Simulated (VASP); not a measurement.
Wanted: the native input for a VASP 6.6.1 run.

- Task: single point
- Functional: PBE
- Potentials or basis: VASP PAW PBE potentials, release 64 (Nb_sv)
- Cutoff: 500 eV
- k mesh: 14 × 14 × 14
- Occupations: gaussian, width 0.1 eV
- Spin: no spin polarisation
- Dipole correction: no
- Further INCAR settings: ALGO = Normal; EDIFF = 1e-06; NBANDS = 12

The structure of Nb lies in POSCAR:

```
Nb
1.0
   -1.6639500000      1.6639500000      1.6639500000
    1.6639500000     -1.6639500000      1.6639500000
    1.6639500000      1.6639500000     -1.6639500000
Nb
1
Direct
    0.0000000000      0.0000000000      0.0000000000
```

The input as run:

INCAR

```
PREC = Accurate ; ENCUT = 500
EDIFF = 1E-6 ; ISMEAR = 0
SIGMA = 0.1 ; LREAL = F
LASPH = T ; NELM = 120
ALGO = Normal ; ISIF = 2
LWAVE = F ; LCHARG = T
GGA = PE ; LELF = T
LVHAR = T ; NBANDS = 12
GGA_COMPAT = F
```

KPOINTS

```
Automatic mesh
0
Gamma
  14 14 14
```

Potentials or basis: VASP PAW PBE potentials, release 64 (Nb_sv).

Run with:

```sh
$ cat potpaw_PBE.64/Nb_sv/POTCAR > POTCAR
$ mpirun -np 1 vasp_std > vasp.out
```

It gave:

```json
{
  "Pressure": "-2.7 GPa",
  "Band gap on the k mesh": "zero (an odd number of electrons rules out a gap without spin polarisation)"
}
```

Run time: 22 s on 1 thread of Intel Xeon 8481C (shared host), peak memory 0.15 GiB.
